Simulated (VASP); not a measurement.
# Al3InN4 (I4/mmm) in VASP: a series of runs

Al3InN4 is run at these levels: PBE; tasks: relaxation of cell and atoms, single point.

Program: VASP 6.6.1. These are calculated values, not measurements. Logs are shortened: lines on timing, memory, paths and dates and some standing lists are left out, and cuts for length are marked.

### Step 1. The cell of the first run

The structure is tetragonal, space group I4/mmm (No. 139). The conventional cell has a = 4.842 Å, b = 4.842 Å, c = 9.684 Å, α = 90.00°, β = 90.00°, γ = 90.00°. Al (site symmetry 4/mmm) has 6 N at 2.42 Å within 3.2 Å. Al (site symmetry -4m2) has 6 N at 2.42 Å within 3.2 Å. In (site symmetry 4/mmm) has 6 N at 2.42 Å within 3.2 Å. Within 3.2 Å of N (site symmetry 4mm) lie 5 Al at 2.42 Å and 1 In at 2.42 Å. Within 3.2 Å of N (site symmetry mmm) lie 4 Al at 2.42 Å and 2 In at 2.42 Å.

### Step 2. Relaxation of cell and atoms, PBE

The input, INCAR:

```
PREC = Accurate
ENCUT = 600
EDIFF = 1E-7
ISMEAR = 0
SIGMA = 0.1
LREAL = F
LASPH = T
NELM = 120
ALGO = Normal
ISIF = 3
LWAVE = F
LCHARG = F
GGA = PE
IBRION = 2
NSW = 90
EDIFFG = -0.04
GGA_COMPAT = F
NELMIN = 4
```

The input, KPOINTS:

```
Automatic mesh
0
Gamma
  6 6 6
```

The input, POSCAR:

```
Al3InN4
1.0
   -2.4208997300      2.4208997300      4.8417994600
    2.4208997300     -2.4208997300      4.8417994600
    2.4208997300      2.4208997300     -4.8417994600
Al In N
3 1 4
Direct
    0.0000000000      0.0000000000      0.0000000000
    0.7500000000      0.2500000000      0.5000000000
    0.2500000000      0.7500000000      0.5000000000
    0.5000000000      0.5000000000      0.0000000000
    0.7500000000      0.7500000000      0.0000000000
    0.2500000000      0.2500000000      0.0000000000
    0.5000000000      0.0000000000      0.5000000000
    0.0000000000      0.5000000000      0.5000000000
```

Potentials or basis: VASP PAW PBE potentials, release 64 (Al, In_d, N).

Run with:

```
cat potpaw_PBE.64/Al/POTCAR potpaw_PBE.64/In_d/POTCAR potpaw_PBE.64/N/POTCAR > POTCAR
mpirun -np 1 vasp_std > vasp.out
```

OUTCAR:

```text
PREC = Accurate
   ENCUT = 600
   EDIFF = 1E-7
   ISMEAR = 0
   LREAL = F
   LASPH = T
   NELM = 120
   ISIF = 3
   GGA = PE
   IBRION = 2
   NSW = 90
   EDIFFG = -0.04
   NELMIN = 4

 ion  position               nearest neighbor table
   1  0.000  0.000  0.000-   5 2.42   6 2.42   7 2.42   8 2.42   8 2.42   7 2.42   4 3.42   4 3.42
                             4 3.42   4 3.42
   2  0.750  0.250  0.500-   5 2.42   6 2.42   7 2.42   8 2.42   5 2.42   6 2.42   4 3.42   4 3.42
                             4 3.42   4 3.42
   3  0.250  0.750  0.500-   5 2.42   6 2.42   7 2.42   8 2.42   6 2.42   5 2.42   4 3.42   4 3.42
                             4 3.42   4 3.42
   4  0.500  0.500  0.000-   5 2.42   6 2.42   7 2.42   8 2.42   7 2.42   8 2.42   2 3.42   1 3.42
                             2 3.42   2 3.42   3 3.42   1 3.42   3 3.42   3 3.42   1 3.42   2 3.42
   5  0.750  0.750  0.000-   1 2.42   2 2.42   3 2.42   4 2.42   2 2.42   3 2.42
   6  0.250  0.250  0.000-   1 2.42   2 2.42   3 2.42   4 2.42   3 2.42   2 2.42
   7  0.500  0.000  0.500-   1 2.42   2 2.42   3 2.42   4 2.42   4 2.42   1 2.42
   8  0.000  0.500  0.500-   1 2.42   2 2.42   3 2.42   4 2.42   1 2.42   4 2.42

  LATTYP: Found a body centered tetragonal cell.
 ALAT       =     4.8417994600
 C/A-ratio  =     2.0000000000

  Lattice vectors:

 A1 = (  -2.4208997300,   2.4208997300,   4.8417994600)
 A2 = (   2.4208997300,  -2.4208997300,   4.8417994600)
 A3 = (   2.4208997300,   2.4208997300,  -4.8417994600)

Analysis of symmetry for initial positions (statically):
=====================================================================
 Subroutine PRICEL returns:
 Original cell was already a primitive cell.

 Routine SETGRP: Setting up the symmetry group for a
 body centered tetragonal supercell.

 Subroutine GETGRP returns: Found 16 space group operations
 (whereof 16 operations were pure point group operations)
 out of a pool of 16 trial point group operations.

The static configuration has the point symmetry D_4h.

Analysis of symmetry for dynamics (positions and initial velocities):
=====================================================================
 Subroutine PRICEL returns:
 Original cell was already a primitive cell.

 Routine SETGRP: Setting up the symmetry group for a
 body centered tetragonal supercell.

 Subroutine GETGRP returns: Found 16 space group operations
 (whereof 16 operations were pure point group operations)
 out of a pool of 16 trial point group operations.

The dynamic configuration has the point symmetry D_4h.

 Subroutine INISYM returns: Found 16 space group operations
 (whereof 16 operations are pure point group operations),
 and found     1 'primitive' translations

----------------------------------------------------------------------------------------

                                     Primitive cell

  volume of cell :     113.5064

  direct lattice vectors                    reciprocal lattice vectors
[... 89 lines left out ...]
 SYSTEM =  unknown system
   PREC   = accura    normal or accurate (medium, high low for compatibility)
   ISTART =      0    job   : 0-new  1-cont  2-samecut
   ICHARG =      2    charge: 1-file 2-atom 10-const
   ISPIN  =      1    spin polarized calculation?
   LNONCOLLINEAR =      F non collinear calculations
   LSORBIT =      F    spin-orbit coupling
   LASPH  =      T    aspherical Exc in radial PAW
   ENCUT  =  600.0 eV  44.10 Ry    6.64 a.u.  11.84 11.84 11.84*2*pi/ulx,y,z
   NELM   =    120;   NELMIN=  4; NELMDL= -5     # of ELM steps
   EDIFF  = 0.1E-06   stopping-criterion for ELM
   LREAL  =      F    real-space projection
   EDIFFG = -.4E-01   stopping-criterion for IOM
   NSW    =     90    number of steps for IOM
   IBRION =      2    ionic relax: 0-MD 1-quasi-New 2-CG
   NFREE  =      1    steps in history (QN), initial steepest desc. (CG)
   ISIF   =      3    stress and relaxation
   ISYM   =      2    0-nonsym 1-usesym 2-fastsym
   POTIM  = 0.5000    time-step for ionic-motion
   TEBEG  =    0.0;   TEEND  =   0.0 temperature during run
   PSTRESS=    0.0 pullay stress
   NELECT =      42.0000    total number of electrons
   NUPDOWN=      -1.0000    fix difference up-down
   EMIN   =  10.00;   EMAX   =-10.00  energy-range for DOS
   EFERMI =   0.00;   METHOD = LEGACY
   ISMEAR =     0;   SIGMA  =   0.10  broadening in eV -4-tet -1-fermi 0-gaus
   EFERMI_NEDOS =   21; number of points for ismear=-14 and -15
   IALGO  =     38    algorithm
   IMIX   =      4    mixing-type and parameters
     AMIX     =   0.40;   BMIX     =  1.00
     AMIX_MAG =   1.60;   BMIX_MAG =  1.00
  volume/ion in A,a.u.               =      14.19        95.75
  Fermi-wavevector in a.u.,A,eV,Ry     =   1.175306  2.221007 18.794344  1.381345
  Thomas-Fermi vector in A             =   2.311689
   LORBIT       =      0    0 simple, 1 ext, 2 COOP (PROOUT), +10 PAW based schemes
   GGA     = PE    functional components
   LHFCALC =     F    Hartree Fock is set to
   AEXX    =    0.0000 exact exchange contribution
   IVDW    =     0    specifies the selected vdW correction
   LEPSILON=     F    determine dielectric tensor
   LRPA    =     F    only Hartree local field effects (RPA)
 conjugate gradient relaxation of ions
 non-spin polarized calculation
 Gauss-broadening in eV      SIGMA  =   0.10
  energy-cutoff  :      600.00
  volume of cell :      113.51
 maximum number of plane-waves:      3838
   NGX = 23   NGY = 23   NGZ = 23

--------------------------------------- Ionic step        1  -------------------------------------------

 number of electron      41.9999998 magnetization

 Free energy of the ion-electron system (eV)
  ---------------------------------------------------
  ext. energy  EPLUGINS =         0.00000000
  ---------------------------------------------------
  free energy    TOTEN  =       -46.41641819 eV

  energy without entropy =      -46.41522219  energy(sigma->0) =      -46.41582019

 E-fermi :   5.4150     XC(G=0): -10.3585

 val. band max:        5.3520816420   @ k =   0.5000   0.5000   0.0000
 cond. band min:       5.5214844686   @ k =   0.5000   0.5000   0.5000
 fundamental gap:      0.1694028266
 Fermi energy:         5.4149944028

 k-point     1 :       0.0000    0.0000    0.0000
  band No.  band energies     occupation
      1      -8.7667      2.00000
      2      -8.7626      2.00000
      3      -8.6409      2.00000
      4      -8.1126      2.00000
      5      -8.1126      2.00000
      6      -8.0962      2.00000
[... 1022 lines left out ...]
--------------------------------------- Ionic step        9  -------------------------------------------

 number of electron      42.0000000 magnetization

 Free energy of the ion-electron system (eV)
  ---------------------------------------------------
  ext. energy  EPLUGINS =         0.00000000
  ---------------------------------------------------
  free energy    TOTEN  =       -52.31302210 eV

  energy without entropy =      -52.31302210  energy(sigma->0) =      -52.31302210

 E-fermi :  10.3821     XC(G=0): -12.0364

 val. band max:        9.9626765541   @ k =   0.5000   0.5000   0.0000
 cond. band min:      12.1339182934   @ k =   0.5000   0.5000   0.5000
 fundamental gap:      2.1712417394
 Fermi energy:        10.3820500837

 k-point     1 :       0.0000    0.0000    0.0000
  band No.  band energies     occupation
      1      -7.3037      2.00000
      2      -5.8443      2.00000
      3      -5.3627      2.00000
      4      -3.9295      2.00000
      5      -3.9295      2.00000
      6      -3.8343      2.00000
[... 722 lines left out ...]
  FREE ENERGIE OF THE ION-ELECTRON SYSTEM (eV)
  ---------------------------------------------------
  free  energy   TOTEN  =       -52.3130221026 eV

  energy  without entropy=      -52.3130221026  energy(sigma->0) =      -52.31302210

 reached required accuracy - stopping structural energy minimisation
```

CONTCAR:

```text
Al3InN4
   1.00000000000000
    -2.1484018914894141    2.1484018914894141    4.2268452474712186
     2.1484018914894141   -2.1484018914894141    4.2268452474712186
     2.1484018914894141    2.1484018914894141   -4.2268452474712186
  Al              In              N
     3     1     4
Direct
     1.0000000000000000    1.0000000000000000    0.0000000000000000
     0.7500000000000000    0.2500000000000000    0.5000000000000000
     0.2500000000000000    0.7500000000000000    0.5000000000000000
     0.5000000000000000    0.5000000000000000    0.0000000000000000
     0.7680720615606437    0.7680720615606437    0.0000000000000000
     0.2319279384393563    0.2319279384393563    0.0000000000000000
     0.5000000000000000    1.0000000000000000    0.5000000000000000
     1.0000000000000000    0.5000000000000000    0.5000000000000000

  0.00000000E+00  0.00000000E+00  0.00000000E+00
  0.00000000E+00  0.00000000E+00  0.00000000E+00
  0.00000000E+00  0.00000000E+00  0.00000000E+00
  0.00000000E+00  0.00000000E+00  0.00000000E+00
  0.00000000E+00  0.00000000E+00  0.00000000E+00
  0.00000000E+00  0.00000000E+00  0.00000000E+00
  0.00000000E+00  0.00000000E+00  0.00000000E+00
  0.00000000E+00  0.00000000E+00  0.00000000E+00
```

Run time: 30 min. Hardware: 1 thread of Oxide Virtual Turin-like, shared host; peak memory 0.37 GiB.

Results:

| Quantity | Value |
| --- | --- |
| Free energy | -52.3130 eV |
| Relaxed volume | 9.75 Å³/atom |
| Relaxed cell | a = 5.206 Å, b = 5.206 Å, c = 5.206 Å, α = 131.25°, β = 131.25°, γ = 71.42° |
| Space group after relaxing (to 0.1 Å) | I4/mmm (No. 139) |
| Energy gained by relaxing | 737.1 meV/atom |
| Ionic steps | 9 |
| Pressure after relaxing | -0.1 GPa |
| Largest force after relaxing | 0.016 eV/Å |
| Band gap on the k mesh | 2.17 eV (least direct gap 3.07 eV) |

Forces in eV/Å, atoms in the order of the input:
```
Al   0.000  0.000  0.000
Al   0.000  0.000  0.000
Al   0.000  0.000  0.000
In   0.000  0.000  0.000
N    0.000  0.000 -0.016
N    0.000  0.000  0.016
N    0.000  0.000  0.000
N    0.000  0.000  0.000
```

Step by step:
```csv
step,energy change (eV),largest force (eV/Å),pressure (GPa),volume (Å³)
1,0.0000,0.9804,-35.58,113.51
2,-4.7535,2.7109,35.55,69.21
3,-5.6102,2.1862,0.44,78.21
4,-5.6082,2.2183,2.23,77.59
5,-5.8693,0.3258,3.60,76.76
6,-5.8726,0.0632,3.94,76.66
7,-5.8828,0.0592,-3.31,79.21
8,-5.8935,0.0102,-0.40,78.13
9,-5.8966,0.0162,-0.11,78.04
```

Final structure:
```cif
data_structure
_symmetry_space_group_name_H-M 'P 1'
_symmetry_Int_Tables_number 1
_cell_length_a 5.2055
_cell_length_b 5.2055
_cell_length_c 5.2055
_cell_angle_alpha 131.249
_cell_angle_beta 131.249
_cell_angle_gamma 71.418
_cell_volume 78.04
loop_
_atom_site_label
_atom_site_type_symbol
_atom_site_fract_x
_atom_site_fract_y
_atom_site_fract_z
_atom_site_occupancy
Al1 Al 0.00000 0.00000 0.00000 1
Al2 Al 0.75000 0.25000 0.50000 1
Al3 Al 0.25000 0.75000 0.50000 1
In1 In 0.50000 0.50000 0.00000 1
N1 N 0.76807 0.76807 0.00000 1
N2 N 0.23193 0.23193 0.00000 1
N3 N 0.50000 0.00000 0.50000 1
N4 N 0.00000 0.50000 0.50000 1
```

Caveat: the volume moved by over 15 % at a fixed basis, so the end points are rough; spin-orbit coupling is left out, which moves the levels of the heavy elements.

(Continued in part 2 of 2.)

The gap in the log of VASP goes by the Fermi energy; the results here count the filled bands.